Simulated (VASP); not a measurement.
# Sn2HgBN3 (Amm2) in VASP: a series of runs

The runs below take Sn2HgBN3 through single point, relaxation of cell and atoms, with PBE.

All numbers are computed with VASP 6.6.1; they aren't measurements. Logs are shortened: lines on timing, memory, paths and dates and some standing lists are left out, and cuts for length are marked.

## (1) The cell of the first run

Symmetry: Amm2, No. 38, orthorhombic system. The conventional cell has a = 3.324 Å, b = 6.654 Å, c = 9.212 Å, α = 90.00°, β = 90.00°, γ = 90.00°. Within 3.0 Å of Sn (site symmetry m) lie 4 N at 2.27 to 2.48 Å. Within 2.0 Å of B (site symmetry mm2) lie 3 N at 1.49 Å. Within 3.8 Å of Hg (site symmetry mm2) lie 7 N at 2.34 to 3.74 Å and 8 Sn at 3.13 to 3.47 Å and 2 Hg at 3.32 Å and 2 B at 3.34 Å. N (site symmetry mm2) has 1 B at 1.49 Å within 2.0 Å. Within 2.0 Å of N (site symmetry m) lie 1 B at 1.49 Å.

The cell was generated, and may not be a known phase.

## (2) Single point, PBE

INCAR reads:

```
SYSTEM = Sn2HgBN3
  ALGO = Normal
  EDIFF = 1E-6
  ENCUT = 520
  GGA = PE
  ISIF = 2
  ISMEAR = 0
  LASPH = .True.
  LCHARG = .False.
  LREAL = .False.
  LWAVE = .False.
  NBANDS = 38
  NELM = 100
  PREC = Accurate
  SIGMA = 0.1
```

KPOINTS reads:

```
k-points
0
Gamma
  10 6 6
  0 0 0
```

POSCAR reads:

```
Sn2HgBN3
1.0
    3.3241200479      0.0000000000      0.0000000000
    0.0000000000      3.3271205812      4.6057886609
    0.0000000000     -3.3271205812      4.6057886609
Sn B Hg N
2 1 1 3
Direct
    0.5000000000      0.9239655837      0.4344416000
    0.5000000000      0.4344416000      0.9239655837
    0.0000000000      0.9330143669      0.9330143669
    0.0000000000      0.4001525882      0.4001525882
    0.0000000000      0.7714824705      0.7714824705
    0.0000000000      0.2080026581      0.8289406627
    0.0000000000      0.8289406627      0.2080026581
```

Potentials or basis: VASP PAW PBE potentials, release 64 (Sn_d, B, Hg, N).

Run with:

```
> cat potpaw_PBE.64/Sn_d/POTCAR potpaw_PBE.64/B/POTCAR potpaw_PBE.64/Hg/POTCAR potpaw_PBE.64/N/POTCAR > POTCAR
> mpirun -np 1 vasp_std > vasp.out
```

OUTCAR:

```text
SYSTEM = Sn2HgBN3
   EDIFF = 1E-6
   ENCUT = 520
   GGA = PE
   ISIF = 2
   ISMEAR = 0
   LASPH = .True.
   LREAL = .False.
   NELM = 100
   PREC = Accurate

 ion  position               nearest neighbor table
   1  0.500  0.924  0.434-   7 2.27   7 2.27   5 2.48   5 2.48   4 3.13   4 3.13   2 3.26   2 3.40
                             4 3.47   4 3.47
   2  0.500  0.434  0.924-   6 2.27   6 2.27   5 2.48   5 2.48   4 3.13   4 3.13   1 3.26   1 3.40
                             4 3.47   4 3.47
   3  0.000  0.933  0.933-   6 1.49   7 1.49   5 1.49
   4  0.000  0.400  0.400-   6 2.34   7 2.34   1 3.13   2 3.13   1 3.13   2 3.13   1 3.47   2 3.47
                             1 3.47   2 3.47
   5  0.000  0.771  0.771-   3 1.49   2 2.48   1 2.48   1 2.48   2 2.48
   6  0.000  0.208  0.829-   3 1.49   2 2.27   2 2.27   4 2.34
   7  0.000  0.829  0.208-   3 1.49   1 2.27   1 2.27   4 2.34

  LATTYP: Found a base centered orthorhombic cell.
 ALAT       =     6.6542411624
 B/A-ratio  =     1.3843167233
 C/A-ratio  =     0.4995490796

  Lattice vectors:

 A1 = (   0.0000000000,   3.3271205812,  -4.6057886609)
 A2 = (   0.0000000000,   3.3271205812,   4.6057886609)
 A3 = (   3.3241200479,   0.0000000000,   0.0000000000)

Analysis of symmetry for initial positions (statically):
=====================================================================
 Subroutine PRICEL returns:
 Original cell was already a primitive cell.

 Routine SETGRP: Setting up the symmetry group for a
 base centered orthorhombic supercell.

 Subroutine GETGRP returns: Found  4 space group operations
 (whereof  4 operations were pure point group operations)
 out of a pool of  8 trial point group operations.

The static configuration has the point symmetry C_2v.

Analysis of symmetry for dynamics (positions and initial velocities):
=====================================================================
 Subroutine PRICEL returns:
 Original cell was already a primitive cell.

 Routine SETGRP: Setting up the symmetry group for a
 base centered orthorhombic supercell.

 Subroutine GETGRP returns: Found  4 space group operations
 (whereof  4 operations were pure point group operations)
 out of a pool of  8 trial point group operations.

The dynamic configuration has the point symmetry C_2v.

 Subroutine INISYM returns: Found  4 space group operations
 (whereof  4 operations are pure point group operations),
 and found     1 'primitive' translations

[... 105 lines left out ...]
   LREAL  =      F    real-space projection
   EDIFFG = 0.1E-04   stopping-criterion for IOM
   NSW    =      0    number of steps for IOM
   IBRION =     -1    ionic relax: 0-MD 1-quasi-New 2-CG
   NFREE  =      0    steps in history (QN), initial steepest desc. (CG)
   ISIF   =      2    stress and relaxation
   ISYM   =      2    0-nonsym 1-usesym 2-fastsym
   POTIM  = 0.5000    time-step for ionic-motion
   TEBEG  =    0.0;   TEEND  =   0.0 temperature during run
   PSTRESS=    0.0 pullay stress
   NELECT =      58.0000    total number of electrons
   NUPDOWN=      -1.0000    fix difference up-down
   EMIN   =  10.00;   EMAX   =-10.00  energy-range for DOS
   EFERMI =   0.00;   METHOD = LEGACY
   ISMEAR =     0;   SIGMA  =   0.10  broadening in eV -4-tet -1-fermi 0-gaus
   EFERMI_NEDOS =   21; number of points for ismear=-14 and -15
   IALGO  =     38    algorithm
   IMIX   =      4    mixing-type and parameters
     AMIX     =   0.40;   BMIX     =  1.00
     AMIX_MAG =   1.60;   BMIX_MAG =  1.00
  volume/ion in A,a.u.               =      14.55        98.21
  Fermi-wavevector in a.u.,A,eV,Ry     =   1.356827  2.564031 25.048040  1.840979
  Thomas-Fermi vector in A             =   2.483797
   LORBIT       =      0    0 simple, 1 ext, 2 COOP (PROOUT), +10 PAW based schemes
   GGA     = PE    functional components
   LHFCALC =     F    Hartree Fock is set to
   AEXX    =    0.0000 exact exchange contribution
   IVDW    =     0    specifies the selected vdW correction
   LEPSILON=     F    determine dielectric tensor
   LRPA    =     F    only Hartree local field effects (RPA)
 non-spin polarized calculation
 Gauss-broadening in eV      SIGMA  =   0.10
  energy-cutoff  :      520.00
  volume of cell :      101.88
 maximum number of plane-waves:      2770
 NGX is ok and might be reduce to    28

 number of electron      58.0000005 magnetization

 Free energy of the ion-electron system (eV)
  ---------------------------------------------------
  ext. energy  EPLUGINS =         0.00000000
  ---------------------------------------------------
  free energy    TOTEN  =       -37.90775801 eV

  energy without entropy =      -37.89575851  energy(sigma->0) =      -37.90175826

 E-fermi :   6.7236     XC(G=0): -11.0488

 val. band max:        6.6921766633   @ k =   0.5000   0.3333   0.1667
 cond. band min:       6.7294643573   @ k =   0.5000   0.3333   0.1667
 fundamental gap:      0.0372876940
 Fermi energy:         6.7235658235

 k-point     1 :       0.0000    0.0000    0.0000
  band No.  band energies     occupation
      1     -15.0468      2.00000
      2     -14.9439      2.00000
      3     -14.9347      2.00000
      4     -14.8622      2.00000
      5     -14.8596      2.00000
      6     -14.8325      2.00000
[... 973 lines left out ...]
     37      13.8904      0.00000
     38      14.4571      0.00000

 [... further k-points ...]
[... 5 lines left out ...]
  --------------------------------------------------------------------------------------
  -------------------------------------------------------------------------------------
  Total        0.0490763      0.2302605      0.1239549      0.0000000      0.0000000      0.0000000
  in kB        0.7717969      3.6211853      1.9493740      0.0000000      0.0000000      0.0000000
  external PRESSURE =       2.1141188 kB  Pullay stress =       0.0000000 kB

 VOLUME and BASIS-vectors are now :
 -----------------------------------------------------------------------------
  energy-cutoff  :      520.00
  volume of cell :      101.88
      direct lattice vectors                 reciprocal lattice vectors
     3.324120048  0.000000000  0.000000000     0.300831494  0.000000000  0.000000000
     0.000000000  3.327120581  4.605788661     0.000000000  0.150280096  0.108559041
     0.000000000 -3.327120581  4.605788661     0.000000000 -0.150280096  0.108559041

 POSITION                                       TOTAL-FORCE (eV/Angst)
 -----------------------------------------------------------------------------------
      1.66206      1.62871      6.25654         0.000000     -0.007155      0.005052
      1.66206     -1.62871      6.25654         0.000000      0.007155      0.005052
      0.00000      0.00000      8.59453         0.000000      0.000000     -0.002875
      0.00000      0.00000      3.68604         0.000000      0.000000     -0.045907
      0.00000      0.00000      7.10657         0.000000      0.000000      0.000861
      0.00000     -2.06594      4.77594         0.000000     -0.030971      0.018909
      0.00000      2.06594      4.77594         0.000000      0.030971      0.018909
 -----------------------------------------------------------------------------------
    total drift:                                0.000000      0.000000     -0.000313

  FREE ENERGIE OF THE ION-ELECTRON SYSTEM (eV)
  ---------------------------------------------------
  free  energy   TOTEN  =       -37.9077580063 eV

  energy  without entropy=      -37.8957585129  energy(sigma->0) =      -37.90175826
```

Run time: 4.7 min. Hardware: 1 thread of Intel Xeon Platinum 8488C (Sapphire Rapids), shared host; peak memory 0.42 GiB.

Results:

* Free energy: -37.9078 eV
* Pressure: 0.2 GPa
* Largest force: 0.046 eV/Å
* Band gap on the k mesh: zero (bands 29 and 30 overlap by 1.21 eV)

Forces on the atoms (eV/Å):
```
Sn   0.000 -0.007  0.005
Sn   0.000  0.007  0.005
B    0.000  0.000 -0.003
Hg   0.000  0.000 -0.046
N    0.000  0.000  0.001
N    0.000 -0.031  0.019
N    0.000  0.031  0.019
```

Caveat: spin-orbit coupling is left out, which moves the levels of the heavy elements.

(Continued in part 2 of 2.)

The gap in the log of VASP goes by the Fermi energy; the results here count the filled bands.